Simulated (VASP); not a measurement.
Runs of VASP 6.6.1 on YN. The structure is that of space group P6_3/mmc (No. 194), or close to it. The cells are those of the table. 

```tsv
level	cell	k mesh	smearing	gap on the mesh (eV)	pressure (GPa)
PBE	a = 4.028, b = 4.028, c = 4.916 Å, angles 90.0, 90.0, 120.0°, 4 atoms	9 × 9 × 6	gaussian 0.02 eV	(b)	-0.2
PBE	a = 4.108, b = 4.108, c = 4.865 Å, angles 90.0, 90.0, 120.0°, 4 atoms	12 × 12 × 8	gaussian 0.05 eV	0.72	-3.2
r2SCAN	a = 4.166, b = 4.166, c = 5.084 Å, angles 90.0, 90.0, 120.0°, 4 atoms	12 × 12 × 8	gaussian 0.05 eV	1.21	(a)
PBE	a = 3.850, b = 3.850, c = 4.734 Å, angles 90.0, 90.0, 120.0°, 4 atoms	9 × 9 × 6	gaussian 0.02 eV	0.56	21.2
```

Alike in all rows: task single point; potentials or basis VASP PAW PBE potentials, release 64 (Y_sv, N); no spin polarisation; cutoff (eV) 520.

Q: Fill in the values left out.

A: (a) -11.9; (b) 0.73.

Caveats: the PAW data sets were made with another functional, which shifts forces and pressure a little (some runs).

A k mesh can miss the band edges, and the runs leave out spin-orbit coupling on Y.

Wall-clock times with 4 atoms in the input: PBE single point (3 runs), 41 to 61 s each; r2SCAN single point, 3.7 min. They ran on one MPI rank of Intel Xeon 6975P-C (Granite Rapids) or Intel Xeon Platinum 8559C (Emerald Rapids). Each time covers all that its run computed. The hosts were shared with other jobs, which can slow a run.
